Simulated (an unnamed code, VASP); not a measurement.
## Ir: VASP beside the unnamed code

```
Ir
1.0
    -0.01920    1.91970    1.91970
     1.91970   -0.01920    1.91970
     1.90050    1.90050    0.00000
Ir
1
Direct
  0.00000 0.00000 0.00000
```

Change from the starting cell: strain -0.0200 x Voigt [0, 0, 0, 0, 0, 1], atoms carried along.

Alike in both runs: task single point; functional LDA; k mesh 22 × 22 × 22; occupations gaussian, width 0.15 eV; no spin polarisation.

|  | VASP | unnamed code |
| --- | --- | --- |
| version | VASP 6.6.1 | unnamed code |
| potentials or method | VASP PAW LDA potentials, release 64 (Ir_sv_GW) | scalar-relativistic, plane waves, PAW |
| plane-wave cutoff (eV) | 560 | 420 |
| valence electrons in the cell | 17 | 17 |

The unnamed code gave:

```
gap on the k mesh at the Fermi level (eV)                     : none
pressure (GPa)                                                : -8.2
traceless stress, the component that is largest in VASP (GPa) : 5.33
```

Q: Estimate VASP's values.

A: gap on the k mesh at the Fermi level (eV): none; pressure (GPa): -8.6; traceless stress, the component that is largest in VASP (GPa): 5.35.

LDA's correlation is that of Perdew and Zunger in VASP and of Perdew and Wang (1992) in the unnamed code. A gap of «none» marks a metal or a gap that the smearing closes.

Spin-orbit coupling is off throughout.

Time and hardware:

|  | VASP | unnamed code |
| --- | --- | --- |
| wall time | not given | 16 s |
| run on | 1 core | 1 thread |
| processor | Intel Xeon Platinum 8488C (Sapphire Rapids) | not recorded |
| launch command | `mpirun -np 1 vasp_std > vasp.out` | `dft run input.yaml --threads 1 --pin off --max-ram 1228MiB --backend cpu --events-out ev --progress --plain --runs-dir out` |

Each time is that of a single run on a host shared with other jobs, which can slow it. A run may also have computed things that aren't shown. The unnamed code was a development build. These times show the scale of the cost.
